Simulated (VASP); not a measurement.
# NiO2 (P6_3/mmc) in VASP: further runs

NiO2 is run at these levels: PBEsol; tasks: single point.

All numbers are computed with VASP 6.6.1; they aren't measurements. Logs are shortened: lines on timing, memory, paths and dates and some standing lists are left out, and cuts for length are marked.

**1. The cell of the first run**

It takes space group P6_3/mmc (No. 194, hexagonal). Conventional cell: a = 2.821 Å, b = 2.821 Å, c = 10.552 Å, α = 90.00°, β = 90.00°, γ = 120.00°. Ni (site symmetry -3m) has 6 O at 1.87 Å within 2.5 Å. Within 2.5 Å of O (site symmetry 3m) lie 3 Ni at 1.87 Å and 3 O at 2.44 Å.

**2. Single point, PBEsol**

INCAR

```
SYSTEM = NiO2
PREC = Accurate
ENCUT = 520
EDIFF = 1E-6
ISMEAR = 0
SIGMA = 0.05
LREAL = .FALSE.
LASPH = .TRUE.
NELM = 80
ALGO = Normal
ISIF = 2
LWAVE = .FALSE.
LCHARG = .FALSE.
GGA = PS
NBANDS = 31
```

KPOINTS

```
regular mesh
0
G
  12 12 4
  0 0 0
```

POSCAR

```
NiO2
1.0
    2.8214722021      0.0000000000      0.0000000000
   -1.4107361010      2.4434666031      0.0000000000
    0.0000000000      0.0000000000     10.5519382886
Ni O
2 4
Direct
    0.0000000000      0.0000000000      0.0000000000
    0.0000000000      0.0000000000      0.5000000000
    0.6666666667      0.3333333333      0.0860929541
    0.6666666667      0.3333333333      0.4139070459
    0.3333333333      0.6666666667      0.9139070459
    0.3333333333      0.6666666667      0.5860929541
```

Potentials or basis: VASP PAW PBE potentials, release 64 (Ni, O).

Run with:

```console
$ cat potpaw_PBE.64/Ni/POTCAR potpaw_PBE.64/O/POTCAR > POTCAR
$ mpirun -np 1 vasp_std > vasp.out
```

OUTCAR:

```text
SYSTEM = NiO2
   PREC = Accurate
   ENCUT = 520
   EDIFF = 1E-6
   ISMEAR = 0
   LREAL = .FALSE.
   LASPH = .TRUE.
   NELM = 80
   ISIF = 2
   GGA = PS

 ion  position               nearest neighbor table
   1  0.000  0.000  0.000-   3 1.87   5 1.87   5 1.87   3 1.87   3 1.87   5 1.87
   2  0.000  0.000  0.500-   4 1.87   6 1.87   6 1.87   4 1.87   4 1.87   6 1.87
   3  0.667  0.333  0.086-   1 1.87   1 1.87   1 1.87
   4  0.667  0.333  0.414-   2 1.87   2 1.87   2 1.87
   5  0.333  0.667  0.914-   1 1.87   1 1.87   1 1.87
   6  0.333  0.667  0.586-   2 1.87   2 1.87   2 1.87

  LATTYP: Found a hexagonal cell.
 ALAT       =     2.8214722021
 C/A-ratio  =     3.7398696612

  Lattice vectors:

 A1 = (   2.8214722021,   0.0000000000,   0.0000000000)
 A2 = (  -1.4107361010,   2.4434666031,   0.0000000000)
 A3 = (   0.0000000000,   0.0000000000,  10.5519382886)

Analysis of symmetry for initial positions (statically):
=====================================================================
 Subroutine PRICEL returns:
 Original cell was already a primitive cell.

 Routine SETGRP: Setting up the symmetry group for a
 hexagonal supercell.

 Subroutine GETGRP returns: Found 24 space group operations
 (whereof 12 operations were pure point group operations)
 out of a pool of 24 trial point group operations.

The static configuration has the point symmetry D_3d.
 The point group associated with its full space group is D_6h.

Analysis of symmetry for dynamics (positions and initial velocities):
=====================================================================
 Subroutine PRICEL returns:
 Original cell was already a primitive cell.

 Routine SETGRP: Setting up the symmetry group for a
 hexagonal supercell.

 Subroutine GETGRP returns: Found 24 space group operations
 (whereof 12 operations were pure point group operations)
 out of a pool of 24 trial point group operations.

The dynamic configuration has the point symmetry D_3d.
 The point group associated with its full space group is D_6h.

 Subroutine INISYM returns: Found 24 space group operations
 (whereof 12 operations are pure point group operations),
 and found     1 'primitive' translations

----------------------------------------------------------------------------------------

                                     Primitive cell

  volume of cell :      72.7469

  direct lattice vectors                    reciprocal lattice vectors
     2.821472202  0.000000000  0.000000000     0.354424899  0.204627311  0.000000000
    -1.410736101  2.443466603  0.000000000     0.000000000  0.409254622  0.000000000
     0.000000000  0.000000000 10.551938289     0.000000000  0.000000000  0.094769318

  length of vectors
     2.821472202  2.821472202 10.551938289     0.409254622  0.409254622  0.094769318

  position of ions in fractional coordinates (direct lattice)
     0.000000000  0.000000000  0.000000000
     0.000000000  0.000000000  0.500000000
     0.666666667  0.333333333  0.086092954
     0.666666667  0.333333333  0.413907046
     0.333333333  0.666666667  0.913907046
     0.333333333  0.666666667  0.586092954

  ion indices of the primitive-cell ions
   primitive index   ion index
                 1           1
                 2           2
                 3           3
                 4           4
                 5           5
                 6           6

----------------------------------------------------------------------------------------

 KPOINTS: regular mesh

Automatic generation of k-mesh.
 Grid dimensions read from file:
 generate k-points for:   12   12    4

 Generating k-lattice:

  Cartesian coordinates                     Fractional coordinates (reciprocal lattice)
     0.029535408  0.017052276  0.000000000     0.083333333  0.000000000  0.000000000
     0.000000000  0.034104552  0.000000000     0.000000000  0.083333333  0.000000000
     0.000000000  0.000000000  0.023692330     0.000000000  0.000000000  0.250000000

  Length of vectors
     0.034104552  0.034104552  0.023692330

  Shift w.r.t. Gamma in fractional coordinates (k-lattice)
     0.000000000  0.000000000  0.000000000

 Subroutine IBZKPT returns following result:
 ===========================================

 Found     57 irreducible k-points:

 Following reciprocal coordinates:
            Coordinates               Weight
  0.000000  0.000000  0.000000      1.000000
  0.083333  0.000000  0.000000      6.000000
  0.166667  0.000000  0.000000      6.000000
  0.250000  0.000000  0.000000      6.000000
  0.333333  0.000000  0.000000      6.000000
  0.416667 -0.000000  0.000000      6.000000
[... 16 lines left out ...]
  0.250000  0.000000  0.250000     12.000000
  0.333333  0.000000  0.250000     12.000000
 [... further k-points ...]
   k-points           NKPTS =     57   k-points in BZ     NKDIM =     57   number of bands    NBANDS=     31
   number of dos      NEDOS =    301   number of ions     NIONS =      6
   total plane-waves  NPLWV =  46080
   dimension x,y,z NGX =    24 NGY =   24 NGZ =   80
   dimension x,y,z NGXF=    48 NGYF=   48 NGZF=  160
   ions per type =               2   4
   NGX,Y,Z   is equivalent  to a cutoff of  14.14, 14.14, 12.60 a.u.
   NGXF,Y,Z  is equivalent  to a cutoff of  28.28, 28.28, 25.21 a.u.
 SYSTEM =  NiO2
   PREC   = accura    normal or accurate (medium, high low for compatibility)
   ISTART =      0    job   : 0-new  1-cont  2-samecut
   ICHARG =      2    charge: 1-file 2-atom 10-const
   ISPIN  =      1    spin polarized calculation?
   LNONCOLLINEAR =      F non collinear calculations
   LSORBIT =      F    spin-orbit coupling
   LASPH  =      T    aspherical Exc in radial PAW
   ENCUT  =  520.0 eV  38.22 Ry    6.18 a.u.   5.25  5.25 19.62*2*pi/ulx,y,z
   NELM   =     80;   NELMIN=  2; NELMDL= -5     # of ELM steps
   EDIFF  = 0.1E-05   stopping-criterion for ELM
   LREAL  =      F    real-space projection
   EDIFFG = 0.1E-04   stopping-criterion for IOM
   NSW    =      0    number of steps for IOM
   IBRION =     -1    ionic relax: 0-MD 1-quasi-New 2-CG
   NFREE  =      0    steps in history (QN), initial steepest desc. (CG)
   ISIF   =      2    stress and relaxation
   ISYM   =      2    0-nonsym 1-usesym 2-fastsym
   POTIM  = 0.5000    time-step for ionic-motion
   TEBEG  =    0.0;   TEEND  =   0.0 temperature during run
   PSTRESS=    0.0 pullay stress
   NELECT =      44.0000    total number of electrons
   NUPDOWN=      -1.0000    fix difference up-down
   EMIN   =  10.00;   EMAX   =-10.00  energy-range for DOS
   EFERMI =   0.00;   METHOD = LEGACY
   ISMEAR =     0;   SIGMA  =   0.05  broadening in eV -4-tet -1-fermi 0-gaus
   EFERMI_NEDOS =   21; number of points for ismear=-14 and -15
   IALGO  =     38    algorithm
   IMIX   =      4    mixing-type and parameters
     AMIX     =   0.40;   BMIX     =  1.00
     AMIX_MAG =   1.60;   BMIX_MAG =  1.00
  volume/ion in A,a.u.               =      12.12        81.82
  Fermi-wavevector in a.u.,A,eV,Ry     =   1.384483  2.616293 26.079549  1.916793
  Thomas-Fermi vector in A             =   2.508983
   LORBIT       =      0    0 simple, 1 ext, 2 COOP (PROOUT), +10 PAW based schemes
   GGA     = PS    functional components
   LHFCALC =     F    Hartree Fock is set to
   AEXX    =    0.0000 exact exchange contribution
   IVDW    =     0    specifies the selected vdW correction
   LEPSILON=     F    determine dielectric tensor
   LRPA    =     F    only Hartree local field effects (RPA)
 non-spin polarized calculation
 Gauss-broadening in eV      SIGMA  =   0.05
  energy-cutoff  :      520.00
  volume of cell :       72.75
 maximum number of plane-waves:      2000
 NGX is ok and might be reduce to    24
   NGX = 11   NGY = 11   NGZ = 39

 number of electron      44.0000011 magnetization

 Free energy of the ion-electron system (eV)
  ---------------------------------------------------
  ext. energy  EPLUGINS =         0.00000000
  ---------------------------------------------------
  free energy    TOTEN  =       -37.49009768 eV

  energy without entropy =      -37.49009768  energy(sigma->0) =      -37.49009768

 E-fermi :   1.3814     XC(G=0):  -9.8083

 val. band max:        1.1594182523   @ k =   0.0833   0.0000   0.0000
 cond. band min:       2.2062914196   @ k =   0.2500   0.0000   0.0000
 fundamental gap:      1.0468731673
 Fermi energy:         1.3814391126

 k-point     1 :       0.0000    0.0000    0.0000
  band No.  band energies     occupation
      1     -18.4281      2.00000
      2     -18.4093      2.00000
      3     -15.8857      2.00000
      4     -15.8480      2.00000
      5      -4.5194      2.00000
      6      -4.5194      2.00000
[... 23 lines left out ...]
     30      12.0540      0.00000
     31      13.4291      0.00000

 k-point     2 :       0.0833    0.0000    0.0000
  band No.  band energies     occupation
      1     -18.3370      2.00000
      2     -18.3183      2.00000
      3     -15.8950      2.00000
      4     -15.8583      2.00000
      5      -4.5697      2.00000
      6      -4.5520      2.00000
[... 23 lines left out ...]
     30      12.3681      0.00000
     31      13.7392      0.00000

 k-point     3 :       0.1667    0.0000    0.0000
  band No.  band energies     occupation
      1     -18.0764      2.00000
      2     -18.0581      2.00000
      3     -15.9239      2.00000
      4     -15.8911      2.00000
      5      -4.6640      2.00000
      6      -4.6156      2.00000
[... 23 lines left out ...]
     30      13.1517      0.00000
     31      14.4098      0.00000

 k-point     4 :       0.2500    0.0000    0.0000
  band No.  band energies     occupation
      1     -17.6864      2.00000
      2     -17.6689      2.00000
      3     -15.9779      2.00000
      4     -15.9504      2.00000
      5      -4.7317      2.00000
      6      -4.6603      2.00000
[... 635 lines left out ...]
     30      12.9596      0.00000
     31      14.4651      0.00000

 k-point    23 :       0.2500    0.0000    0.2500
  band No.  band energies     occupation
      1     -17.6839      2.00000
      2     -17.6714      2.00000
      3     -15.9739      2.00000
      4     -15.9544      2.00000
      5      -4.7221      2.00000
      6      -4.6718      2.00000
[... 23 lines left out ...]
     30      13.7635      0.00000
     31      15.0257      0.00000

 k-point    24 :       0.3333    0.0000    0.2500
  band No.  band energies     occupation
      1     -17.2315      2.00000
      2     -17.2196      2.00000
      3     -16.0639      2.00000
      4     -16.0480      2.00000
      5      -4.9061      2.00000
      6      -4.8627      2.00000
[... 23 lines left out ...]
     30      14.2865      0.00000
     31      15.1664      0.00000

 [... further k-points ...]

------------------------ aborting loop because EDIFF is reached ----------------------------------------

  FORCE on cell =-STRESS in cart. coord.  units (eV):
  Direction    XX          YY          ZZ          XY          YZ          ZX
  --------------------------------------------------------------------------------------
  -------------------------------------------------------------------------------------
  Total       -1.3724543     -1.3724543      0.6744504     -0.0000000     -0.0000000      0.0000000
  in kB      -30.2269296    -30.2269296     14.8540937     -0.0000000     -0.0000000      0.0000000
  external PRESSURE =     -15.1999219 kB  Pullay stress =       0.0000000 kB

 VOLUME and BASIS-vectors are now :
 -----------------------------------------------------------------------------
  energy-cutoff  :      520.00
  volume of cell :       72.75
      direct lattice vectors                 reciprocal lattice vectors
     2.821472202  0.000000000  0.000000000     0.354424899  0.204627311  0.000000000
    -1.410736101  2.443466603  0.000000000     0.000000000  0.409254622  0.000000000
     0.000000000  0.000000000 10.551938289     0.000000000  0.000000000  0.094769318

 POSITION                                       TOTAL-FORCE (eV/Angst)
 -----------------------------------------------------------------------------------
      0.00000      0.00000      0.00000        -0.000000      0.000000      0.000000
      0.00000      0.00000      5.27597        -0.000000      0.000000      0.000000
      1.41074      0.81449      0.90845        -0.000000     -0.000000      0.194016
      1.41074      0.81449      4.36752        -0.000000     -0.000000     -0.194016
     -0.00000      1.62898      9.64349         0.000000      0.000000     -0.194016
     -0.00000      1.62898      6.18442         0.000000      0.000000      0.194016
 -----------------------------------------------------------------------------------
    total drift:                               -0.000000      0.000000      0.000000

  FREE ENERGIE OF THE ION-ELECTRON SYSTEM (eV)
  ---------------------------------------------------
  free  energy   TOTEN  =       -37.4900976819 eV

  energy  without entropy=      -37.4900976819  energy(sigma->0) =      -37.49009768
```

Wall time 3.6 min (1 thread of Intel Xeon 8259CL, shared host); peak memory 0.26 GiB.

What came out:

```
Free energy            : -37.4901 eV
Pressure               : -1.5 GPa
Largest force          : 0.194 eV/Å
Band gap on the k mesh : 1.05 eV (least direct gap 1.31 eV)
```

Forces in eV/Å, atoms in the order of the input:
```
Ni   0.000  0.000  0.000
Ni   0.000  0.000  0.000
O    0.000  0.000  0.194
O    0.000  0.000 -0.194
O    0.000  0.000 -0.194
O    0.000  0.000  0.194
```

Caveat: the PAW data sets were made with another functional, which shifts forces and pressure a little; the run has no spin polarisation. Spin polarisation is off, so any magnetic state and its effect on volume and gap are missing.

[end of part 1 of 2]
